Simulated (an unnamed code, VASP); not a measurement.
**C: VASP beside the unnamed code**

Contents of INCAR:

```
PREC = Accurate
ENCUT = 520
EDIFF = 1E-6
ISMEAR = 0
SIGMA = 0.05
LREAL = F
LASPH = T
NELM = 60
ALGO = Normal
ISIF = 2
LWAVE = F
LCHARG = T
LELF = T
LVHAR = T
NBANDS = 11
```

KPOINTS

```
regular mesh
0
Gamma
  12 12 12
```

File POSCAR:

```
C
1.0
    1.2280263465      0.7090013417      3.3470108394
   -1.2280263465      0.7090013417      3.3470108394
    0.0000000000     -1.4180026834      3.3470108394
C
2
Direct
    0.3151762201      0.1424339700      0.0792059181
    0.8360000000      0.8360000000      0.8360000000
```

Input for the unnamed code:

```yaml
crystal:
  lattice:
    - [1.2280263465, 0.7090013417, 3.3470108394]
    - [-1.2280263465, 0.7090013417, 3.3470108394]
    - [0.0, -1.4180026834, 3.3470108394]
  atoms:
    - { symbol: C, position: [0.3151762201, 0.14243397, 0.0792059181] }
    - { symbol: C, position: [0.836, 0.836, 0.836] }
basis:
  ecutwfc: 420
kpoints:
  mp_grid: { grid: [12, 12, 12] }
hamiltonian:
  xc: lda
scf:
  occupations: { method: gaussian, width: 0.05 }
output:
  forces: true
  stress: true
  eigenvalues: true
```

Alike in both runs: task single point; functional LDA; k mesh 12 × 12 × 12; occupations gaussian, width 0.05 eV; no spin polarisation.

|  | VASP | unnamed code |
| --- | --- | --- |
| version | VASP 6.6.1 | unnamed code |
| potentials or method | VASP PAW LDA potentials, release 64 (C) | scalar-relativistic, plane waves, PAW |
| plane-wave cutoff (eV) | 520 | 420 |
| valence electrons in the cell | 8 | 8 |

|  | VASP | unnamed code | unnamed code less VASP |
| --- | --- | --- | --- |
| gap on the k mesh at the Fermi level (eV) | none | none | - |
| rms of the force components (eV/Å) | 13.405 | 13.274 | -0.1306 |

LDA's correlation is that of Perdew and Zunger in VASP and of Perdew and Wang (1992) in the unnamed code. Atom by atom the forces differ by 0.132 eV/Å (rms over components). A gap of «none» marks a metal or a gap that the smearing closes.

How long it took:

- unnamed code: 20 s of wall time on 1 thread of an Intel Xeon at 2.5 GHz (Skylake/Cascade Lake), started by `dft run input.yaml --threads 1 --pin off --max-ram 2560MiB --backend cpu --events-out ev --progress --plain --runs-dir out`.

Each time is that of a single run on a shared host, so it is rough. A time includes anything else that the run computed. The unnamed code was a development build. These times show the scale of the cost.
